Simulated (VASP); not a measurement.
# Zn2Si3N (R-3m) in VASP: further runs

The runs below take Zn2Si3N through relaxation of cell and atoms, single point, with PBE.

Program: VASP 6.6.1. These are calculated values, not measurements. Logs are shortened: lines on timing, memory, paths and dates and some standing lists are left out, and cuts for length are marked.

### 1 The cell of the first run

The structure is trigonal, space group R-3m (No. 166). The conventional cell has a = 5.053 Å, b = 5.053 Å, c = 11.960 Å, α = 90.00°, β = 90.00°, γ = 120.00°. Within 3.8 Å of Zn (site symmetry 3m) lie 9 Si at 2.87 to 2.94 Å and 3 N at 2.96 Å and 4 Zn at 3.02 to 3.07 Å. Within 3.3 Å of Si (site symmetry 2/m) lie 2 N at 2.47 Å and 4 Si at 2.53 Å and 6 Zn at 2.87 to 2.94 Å. N (site symmetry -3m) has 6 Si at 2.47 Å and 6 Zn at 2.96 Å within 3.3 Å.

The cell was generated, and may not be a known phase.

### 2 Relaxation of cell and atoms, PBE

INCAR

```
SYSTEM = Zn2Si3N
PREC = Accurate
ENCUT = 600
EDIFF = 1E-7
ISMEAR = 0
SIGMA = 0.1
LREAL = .FALSE.
LASPH = .TRUE.
NELM = 100
ALGO = Normal
ISIF = 3
LWAVE = .FALSE.
LCHARG = .FALSE.
GGA = PE
IBRION = 2
NSW = 90
EDIFFG = -0.04
```

KPOINTS

```
Automatic mesh
0
G
  6 6 6
  0 0 0
```

POSCAR

```
Zn2Si3N
1.0
    2.5263178600      1.4585702900      3.9865856300
   -2.5263178600      1.4585702900      3.9865856300
    0.0000000000     -2.9171405900      3.9865856300
Zn Si N
2 3 1
Direct
    0.6263859900      0.6263859900      0.6263859900
    0.3736140100      0.3736140100      0.3736140100
    0.0000000000      0.5000000000      0.0000000000
    0.5000000000      0.0000000000      0.0000000000
    0.0000000000      0.0000000000      0.5000000000
    0.0000000000      0.0000000000      0.0000000000
```

Potentials or basis: VASP PAW PBE potentials, release 64 (Zn, Si, N).

Run with:

```sh
> cat potpaw_PBE.64/Zn/POTCAR potpaw_PBE.64/Si/POTCAR potpaw_PBE.64/N/POTCAR > POTCAR
> mpirun -np 1 vasp_std > vasp.out
```

OUTCAR:

```text
SYSTEM = Zn2Si3N
   PREC = Accurate
   ENCUT = 600
   EDIFF = 1E-7
   ISMEAR = 0
   LREAL = .FALSE.
   LASPH = .TRUE.
   NELM = 100
   ISIF = 3
   GGA = PE
   IBRION = 2
   NSW = 90
   EDIFFG = -0.04

 ion  position               nearest neighbor table
   1  0.626  0.626  0.626-   5 2.87   4 2.87   3 2.87   4 2.94   3 2.94   3 2.94   4 2.94   5 2.94
                             5 2.94   2 3.02
   2  0.374  0.374  0.374-   5 2.87   4 2.87   3 2.87   4 2.94   3 2.94   4 2.94   3 2.94   5 2.94
                             5 2.94   1 3.02
   3  0.000  0.500  0.000-   5 2.53   5 2.53   4 2.53   4 2.53   1 2.87   2 2.87   2 2.94   1 2.94
                             2 2.94   1 2.94
   4  0.500  0.000  0.000-   5 2.53   5 2.53   3 2.53   3 2.53   1 2.87   2 2.87   2 2.94   1 2.94
                             2 2.94   1 2.94
   5  0.000  0.000  0.500-   3 2.53   4 2.53   3 2.53   4 2.53   1 2.87   2 2.87   2 2.94   1 2.94
                             2 2.94   1 2.94
   6  0.000  0.000  0.000-

  LATTYP: Found a trigonal (rhomboedric) cell.
 ALAT       =     4.9398961736
 COS(alpha) =     0.4769173223

  Lattice vectors:

 A1 = (   2.5263178600,   1.4585702900,   3.9865856300)
 A2 = (  -2.5263178600,   1.4585702900,   3.9865856300)
 A3 = (   0.0000000000,  -2.9171405900,   3.9865856300)

Analysis of symmetry for initial positions (statically):
=====================================================================
 Subroutine PRICEL returns:
 Original cell was already a primitive cell.

 Routine SETGRP: Setting up the symmetry group for a
 trigonal (rhombohedral) supercell.

 Subroutine GETGRP returns: Found 12 space group operations
 (whereof 12 operations were pure point group operations)
 out of a pool of 12 trial point group operations.

The static configuration has the point symmetry D_3d.

Analysis of symmetry for dynamics (positions and initial velocities):
=====================================================================
 Subroutine PRICEL returns:
 Original cell was already a primitive cell.

 Routine SETGRP: Setting up the symmetry group for a
 trigonal (rhombohedral) supercell.

 Subroutine GETGRP returns: Found 12 space group operations
 (whereof 12 operations were pure point group operations)
 out of a pool of 12 trial point group operations.

The dynamic configuration has the point symmetry D_3d.

 Subroutine INISYM returns: Found 12 space group operations
 (whereof 12 operations are pure point group operations),
 and found     1 'primitive' translations

----------------------------------------------------------------------------------------

                                     Primitive cell

  volume of cell :      88.1389

  direct lattice vectors                    reciprocal lattice vectors
     2.526317860  1.458570290  3.986585630     0.197916504  0.114267147  0.083613740
    -2.526317860  1.458570290  3.986585630    -0.197916504  0.114267147  0.083613740
     0.000000000 -2.917140590  3.986585630     0.000000000 -0.228534295  0.083613740

  length of vectors
     4.939896174  4.939896174  4.939896174     0.243349915  0.243349915  0.243349915

  position of ions in fractional coordinates (direct lattice)
     0.626385990  0.626385990  0.626385990
     0.373614010  0.373614010  0.373614010
     0.000000000  0.500000000  0.000000000
     0.500000000  0.000000000  0.000000000
     0.000000000  0.000000000  0.500000000
     0.000000000  0.000000000  0.000000000

  ion indices of the primitive-cell ions
   primitive index   ion index
                 1           1
                 2           2
                 3           3
                 4           4
                 5           5
                 6           6

----------------------------------------------------------------------------------------

 KPOINTS: Automatic mesh

Automatic generation of k-mesh.
 Grid dimensions read from file:
 generate k-points for:    6    6    6

 Generating k-lattice:

  Cartesian coordinates                     Fractional coordinates (reciprocal lattice)
     0.032986084  0.019044525  0.013935623     0.166666667  0.000000000  0.000000000
    -0.032986084  0.019044525  0.013935623     0.000000000  0.166666667  0.000000000
     0.000000000 -0.038089049  0.013935623     0.000000000  0.000000000  0.166666667

  Length of vectors
     0.040558319  0.040558319  0.040558319

  Shift w.r.t. Gamma in fractional coordinates (k-lattice)
     0.000000000  0.000000000  0.000000000

 Subroutine IBZKPT returns following result:
 ===========================================

 Found     32 irreducible k-points:

 Following reciprocal coordinates:
            Coordinates               Weight
  0.000000  0.000000  0.000000      1.000000
  0.166667  0.000000  0.000000      6.000000
  0.333333  0.000000  0.000000      6.000000
  0.500000  0.000000  0.000000      3.000000
  0.166667  0.166667  0.000000      6.000000
  0.333333  0.166667  0.000000     12.000000
[... 16 lines left out ...]
  0.500000  0.500000  0.166667      6.000000
 -0.333333  0.500000  0.166667     12.000000
 [... further k-points ...]
   k-points           NKPTS =     32   k-points in BZ     NKDIM =     32   number of bands    NBANDS=     24
   number of dos      NEDOS =    301   number of ions     NIONS =      6
   total plane-waves  NPLWV =  64000
   dimension x,y,z NGX =    40 NGY =   40 NGZ =   40
   dimension x,y,z NGXF=    80 NGYF=   80 NGZF=   80
   ions per type =               2   3   1
   NGX,Y,Z   is equivalent  to a cutoff of  13.46, 13.46, 13.46 a.u.
   NGXF,Y,Z  is equivalent  to a cutoff of  26.92, 26.92, 26.92 a.u.
 SYSTEM =  Zn2Si3N
   PREC   = accura    normal or accurate (medium, high low for compatibility)
   ISTART =      0    job   : 0-new  1-cont  2-samecut
   ICHARG =      2    charge: 1-file 2-atom 10-const
   ISPIN  =      1    spin polarized calculation?
   LNONCOLLINEAR =      F non collinear calculations
   LSORBIT =      F    spin-orbit coupling
   LASPH  =      T    aspherical Exc in radial PAW
   ENCUT  =  600.0 eV  44.10 Ry    6.64 a.u.   9.87  9.87  9.87*2*pi/ulx,y,z
   NELM   =    100;   NELMIN=  2; NELMDL= -5     # of ELM steps
   EDIFF  = 0.1E-06   stopping-criterion for ELM
   LREAL  =      F    real-space projection
   EDIFFG = -.4E-01   stopping-criterion for IOM
   NSW    =     90    number of steps for IOM
   IBRION =      2    ionic relax: 0-MD 1-quasi-New 2-CG
   NFREE  =      1    steps in history (QN), initial steepest desc. (CG)
   ISIF   =      3    stress and relaxation
   ISYM   =      2    0-nonsym 1-usesym 2-fastsym
   POTIM  = 0.5000    time-step for ionic-motion
   TEBEG  =    0.0;   TEEND  =   0.0 temperature during run
   PSTRESS=    0.0 pullay stress
   NELECT =      41.0000    total number of electrons
   NUPDOWN=      -1.0000    fix difference up-down
   EMIN   =  10.00;   EMAX   =-10.00  energy-range for DOS
   EFERMI =   0.00;   METHOD = LEGACY
   ISMEAR =     0;   SIGMA  =   0.10  broadening in eV -4-tet -1-fermi 0-gaus
   EFERMI_NEDOS =   21; number of points for ismear=-14 and -15
   IALGO  =     38    algorithm
   IMIX   =      4    mixing-type and parameters
     AMIX     =   0.40;   BMIX     =  1.00
     AMIX_MAG =   1.60;   BMIX_MAG =  1.00
  volume/ion in A,a.u.               =      14.69        99.13
  Fermi-wavevector in a.u.,A,eV,Ry     =   1.268470  2.397061 21.891995  1.609016
  Thomas-Fermi vector in A             =   2.401563
   LORBIT       =      0    0 simple, 1 ext, 2 COOP (PROOUT), +10 PAW based schemes
   GGA     = PE    functional components
   LHFCALC =     F    Hartree Fock is set to
   AEXX    =    0.0000 exact exchange contribution
   IVDW    =     0    specifies the selected vdW correction
   LEPSILON=     F    determine dielectric tensor
   LRPA    =     F    only Hartree local field effects (RPA)
 conjugate gradient relaxation of ions
 non-spin polarized calculation
 Gauss-broadening in eV      SIGMA  =   0.10
  energy-cutoff  :      600.00
  volume of cell :       88.14
 maximum number of plane-waves:      2955
   NGX = 19   NGY = 19   NGZ = 19

--------------------------------------- Ionic step        1  -------------------------------------------

 number of electron      40.9999997 magnetization

 Free energy of the ion-electron system (eV)
  ---------------------------------------------------
  ext. energy  EPLUGINS =         0.00000000
  ---------------------------------------------------
  free energy    TOTEN  =       -22.05901583 eV

  energy without entropy =      -22.04600233  energy(sigma->0) =      -22.05250908

------------------------ aborting loop because EDIFF is reached ----------------------------------------

  FORCE on cell =-STRESS in cart. coord.  units (eV):
  Direction    XX          YY          ZZ          XY          YZ          ZX
  --------------------------------------------------------------------------------------
  -------------------------------------------------------------------------------------
  Total       -0.6857276     -0.6857276     -5.9849478      0.0000000      0.0000000     -0.0000000
  in kB      -12.4650634    -12.4650633   -108.7935740      0.0000000      0.0000001     -0.0000000
  external PRESSURE =     -44.5745669 kB  Pullay stress =       0.0000000 kB
[... 101 lines left out ...]
  FREE ENERGIE OF THE ION-ELECTRON SYSTEM (eV)
  ---------------------------------------------------
  free  energy   TOTEN  =       -22.3362387130 eV

  energy  without entropy=      -22.3241522725  energy(sigma->0) =      -22.33019549

[... ionic steps 4 to 10 ...]

--------------------------------------- Ionic step       11  -------------------------------------------

 number of electron      40.9999982 magnetization

------------------------ aborting loop because EDIFF is reached ----------------------------------------

  FORCE on cell =-STRESS in cart. coord.  units (eV):
  Direction    XX          YY          ZZ          XY          YZ          ZX
  --------------------------------------------------------------------------------------
  -------------------------------------------------------------------------------------
  Total       -0.2755406     -0.2755405     -0.4190480      0.0000000      0.0000000      0.0000000
  in kB       -5.2218047     -5.2218047     -7.9414328      0.0000000      0.0000000      0.0000000
  external PRESSURE =      -6.1283474 kB  Pullay stress =       0.0000000 kB
[... 65 lines left out ...]
  energy  without entropy=      -23.1925449909  energy(sigma->0) =      -23.19903110

--------------------------------------- Ionic step       13  -------------------------------------------

 number of electron      40.9999996 magnetization

 Free energy of the ion-electron system (eV)
  ---------------------------------------------------
  ext. energy  EPLUGINS =         0.00000000
  ---------------------------------------------------
  free energy    TOTEN  =       -23.20646763 eV

  energy without entropy =      -23.19372502  energy(sigma->0) =      -23.20009633

 E-fermi :   6.7466     XC(G=0): -11.2254

 val. band max:        6.7448477182   @ k =  -0.1667   0.3333   0.1667
 cond. band min:       6.7515248545   @ k =   0.5000   0.5000   0.0000
 fundamental gap:      0.0066771363
 Fermi energy:         6.7465913341

 k-point     1 :       0.0000    0.0000    0.0000
  band No.  band energies     occupation
      1      -9.2087      2.00000
      2      -2.9997      2.00000
      3      -1.3720      2.00000
      4      -1.3720      2.00000
      5      -1.2818      2.00000
      6      -1.1409      2.00000
[... 637 lines left out ...]
     23       8.7129      0.00000
     24       9.3437      0.00000

 [... further k-points ...]
[... 5 lines left out ...]
  --------------------------------------------------------------------------------------
  -------------------------------------------------------------------------------------
  Total        0.0368608      0.0368608     -0.0797371      0.0000000      0.0000000      0.0000000
  in kB        0.7027457      0.7027457     -1.5201761      0.0000000      0.0000000      0.0000000
  external PRESSURE =      -0.0382282 kB  Pullay stress =       0.0000000 kB
[... 21 lines left out ...]
  FREE ENERGIE OF THE ION-ELECTRON SYSTEM (eV)
  ---------------------------------------------------
  free  energy   TOTEN  =       -23.2064676310 eV

  energy  without entropy=      -23.1937250237  energy(sigma->0) =      -23.20009633

 reached required accuracy - stopping structural energy minimisation
```

It took 6.9 min on 1 thread of Intel Xeon 6975P-C (Granite Rapids), shared host; peak memory 0.3 GiB.

Results:

| Quantity | Value |
| --- | --- |
| Free energy | -23.2065 eV |
| Relaxed volume | 14.01 Å³/atom |
| Relaxed cell | a = 4.464 Å, b = 4.464 Å, c = 4.464 Å, α = 78.28°, β = 78.28°, γ = 78.28° |
| Space group after relaxing (to 0.1 Å) | R-3m (No. 166) |
| Pressure after relaxing | 0.0 GPa |
| Largest force after relaxing | 0.010 eV/Å |
| Band gap on the k mesh | zero (an odd number of electrons rules out a gap without spin polarisation) |

Forces in eV/Å, atoms in the order of the input:
```
Zn   0.000  0.000 -0.010
Zn   0.000  0.000  0.010
Si   0.000  0.000  0.000
Si   0.000  0.000  0.000
Si   0.000  0.000  0.000
N    0.000  0.000  0.000
```

Stress tensor (GPa, compression positive):
```
 0.07  0.00  0.00
 0.00  0.07  0.00
 0.00  0.00 -0.15
```

Final structure:
```
Zn Si N
1.0
     2.81759    1.62674    3.05584
    -2.81759    1.62674    3.05584
     0.00000   -3.25347    3.05584
Zn Si N
2 3 1
Direct
  0.62695 0.62695 0.62695
  0.37305 0.37305 0.37305
  0.00000 0.50000 0.00000
  0.50000 0.00000 0.00000
  0.00000 0.00000 0.50000
  0.00000 0.00000 0.00000
```

Caveat: an odd number of electrons without spin polarisation forces a metal; a magnetic or distorted state may lie lower.

### 3 Single point, PBE, collinear spin, ferromagnetic start

This run uses another cell than the first one, of 13.98 Å³/atom.

INCAR

```
SYSTEM = Zn2Si3N
ALGO = Normal
EDIFF = 1E-7
ENCUT = 520
GGA = PE
ISIF = 2
ISMEAR = 0
ISPIN = 2
LASPH = .TRUE.
LCHARG = .TRUE.
LELF = .TRUE.
LORBIT = 11
LREAL = .FALSE.
LVHAR = .TRUE.
LWAVE = .FALSE.
MAGMOM = 0 0 0 0 0 1
NBANDS = 34
NELM = 150
PREC = Accurate
SIGMA = 0.1
```

KPOINTS

```
k-points
0
G
  6 6 6
  0 0 0
```

POSCAR

```
Zn2Si3N
1.0
    2.8183632285      1.6271827686      3.0491239689
   -2.8183632285      1.6271827686      3.0491239689
    0.0000000000     -3.2543655373      3.0491239689
Zn Si N
2 3 1
Direct
    0.6268480127      0.6268480127      0.6268480127
    0.3731519873      0.3731519873      0.3731519873
    0.0000000000      0.5000000000      0.0000000000
    0.5000000000      0.0000000000      0.0000000000
    0.0000000000      0.0000000000      0.5000000000
    0.0000000000      0.0000000000      0.0000000000
```

Potentials or basis: VASP PAW PBE potentials, release 64 (Zn, Si, N).

Run with:

```sh
> cat potpaw_PBE.64/Zn/POTCAR potpaw_PBE.64/Si/POTCAR potpaw_PBE.64/N/POTCAR > POTCAR
> mpirun -np 1 vasp_std > vasp.out
```

Wall time 79 s (1 thread of Intel Xeon 6975P-C (Granite Rapids), shared host); peak memory 0.32 GiB.

Results (log left out):

```yaml
Free_energy: -23.2042 eV
Pressure: 0.2 GPa
Largest_force: 0.023 eV/Å
Net_moment: 0.00 μB per cell
Valence_electrons_inside_the_program's_atomic_spheres: Zn 10.87; Si 1.51; N 3.57
```

Forces on the atoms (eV/Å):
```
Zn   0.000  0.000  0.023
Zn   0.000  0.000 -0.023
Si   0.000  0.000  0.000
Si   0.000  0.000  0.000
Si   0.000  0.000  0.000
N    0.000  0.000  0.000
```

Stress tensor (GPa, compression positive):
```
0.16 0.00 0.00
0.00 0.16 0.00
0.00 0.00 0.31
```

Levels at points of the mesh, in eV from the Fermi level:
Spin up:
| k point | band 17 | band 18 | band 19 | band 20 | band 21 | band 22 | band 23 | band 24 | band 25 | band 26 |
| --- | --- | --- | --- | --- | --- | --- | --- | --- | --- | --- |
| (0.00, 0.00, 0.00) | -4.97 | -2.97 | -1.65 | -0.51 | -0.51 | 1.90 | 1.90 | 2.13 | 2.13 | 3.52 |
| (0.50, 0.00, 0.00) | -3.36 | -2.23 | -2.05 | -1.14 | -0.88 | 0.50 | 1.28 | 2.94 | 3.05 | 3.58 |
| (0.50, 0.50, 0.00) | -2.72 | -1.52 | -1.43 | 0.00 | 0.00 | 1.31 | 1.40 | 2.04 | 2.59 | 3.07 |
| (0.50, 0.50, 0.50) | -4.83 | -4.22 | -1.75 | 0.17 | 0.17 | 0.54 | 2.83 | 2.83 | 6.09 | 6.70 |
Spin down:
```tsv
k point	band 19	band 20	band 21	band 22	band 23	band 24
(0.00, 0.00, 0.00)	-1.65	-0.51	-0.51	1.90	1.90	2.13
(0.50, 0.00, 0.00)	-2.05	-1.14	-0.88	0.50	1.28	2.94
(0.50, 0.50, 0.00)	-1.43	0.00	0.00	1.31	1.40	2.04
(0.50, 0.50, 0.50)	-1.75	0.17	0.17	0.54	2.83	2.83
```

### 4 Single point, PBE

This run uses another cell than the first one, of 13.94 Å³/atom.

INCAR

```
SYSTEM = Zn2Si3N
ALGO = Normal
EDIFF = 1E-6
ENCUT = 520
GGA = PE
ISIF = 2
ISMEAR = 0
LASPH = .TRUE.
LCHARG = .FALSE.
LREAL = .FALSE.
LWAVE = .FALSE.
NBANDS = 30
NELM = 80
PREC = Accurate
SIGMA = 0.1
```

KPOINTS

```
k-points
0
G
  12 12 12
  0 0 0
```

POSCAR

```
Zn2Si3N
1.0
    2.8079424946      1.6211663551      3.0631753535
   -2.8079424946      1.6211663551      3.0631753535
    0.0000000000     -3.2423327102      3.0631753535
Zn Si N
2 3 1
Direct
    0.6268687610      0.6268687610      0.6268687610
    0.3731312390      0.3731312390      0.3731312390
    0.0000000000      0.5000000000      0.0000000000
    0.5000000000      0.0000000000      0.0000000000
    0.0000000000      0.0000000000      0.5000000000
    0.0000000000      0.0000000000      0.0000000000
```

Run with:

```sh
> cat potpaw_PBE.64/Zn/POTCAR potpaw_PBE.64/Si/POTCAR potpaw_PBE.64/N/POTCAR > POTCAR
> mpirun -np 1 vasp_std > vasp.out
```

Run time: 2.8 min. Hardware: 1 thread of Intel Xeon 6975P-C (Granite Rapids), shared host; peak memory 0.51 GiB.

It converged, with:

```
Free energy            : -23.1829 eV
Pressure               : 0.2 GPa
Largest force          : 0.014 eV/Å
Band gap on the k mesh : zero (an odd number of electrons rules out a gap without spin polarisation)
```

Forces in eV/Å, atoms in the order of the input:
```
Zn   0.000  0.000  0.014
Zn   0.000  0.000 -0.014
Si   0.000  0.000  0.000
Si   0.000  0.000  0.000
Si   0.000  0.000  0.000
N    0.000  0.000  0.000
```

Stress tensor (GPa, compression positive):
```
0.08 0.00 0.00
0.00 0.08 0.00
0.00 0.00 0.31
```

Levels at points of the mesh, in eV from the Fermi level:
```tsv
k point	band 19	band 20	band 21	band 22	band 23	band 24
(0.00, 0.00, 0.00)	-1.67	-0.53	-0.53	2.00	2.00	2.09
(0.50, 0.00, 0.00)	-2.01	-1.11	-0.84	0.56	1.19	2.96
(0.50, 0.50, 0.00)	-1.38	0.02	0.04	1.32	1.46	2.09
(0.50, 0.50, 0.50)	-1.73	0.22	0.22	0.51	2.82	2.82
```

Caveat: an odd number of electrons without spin polarisation forces a metal; a magnetic or distorted state may lie lower.

### 5 The runs side by side

| task | spin | cell | k mesh | cutoff (eV) | gap on the mesh (eV) | pressure (GPa) | largest force (eV/Å) |
| --- | --- | --- | --- | --- | --- | --- | --- |
| relaxation of cell and atoms | off | relaxed from a = 4.940 Å, angles 61.5°, 6 atoms, atomic positions A | 6 × 6 × 6 | 600 | none | 0.0 | 0.01 |
| single point | collinear, ferromagnetic start | a = 4.460 Å, angles 78.4°, 6 atoms, atomic positions B | 6 × 6 × 6 | 520 | none | 0.2 | 0.02 |
| single point | off | a = 4.460 Å, angles 78.0°, 6 atoms, atomic positions B | 12 × 12 × 12 | 520 | none | 0.2 | 0.01 |

Alike in all rows: level PBE; potentials or basis VASP PAW PBE potentials, release 64 (Zn, Si, N); smearing gaussian 0.1 eV.

Caveats: an odd number of electrons without spin polarisation forces a metal (at least some runs); a magnetic or distorted state may lie lower (at least some runs).

Absolute energies hang on the potentials; compare differences alone.
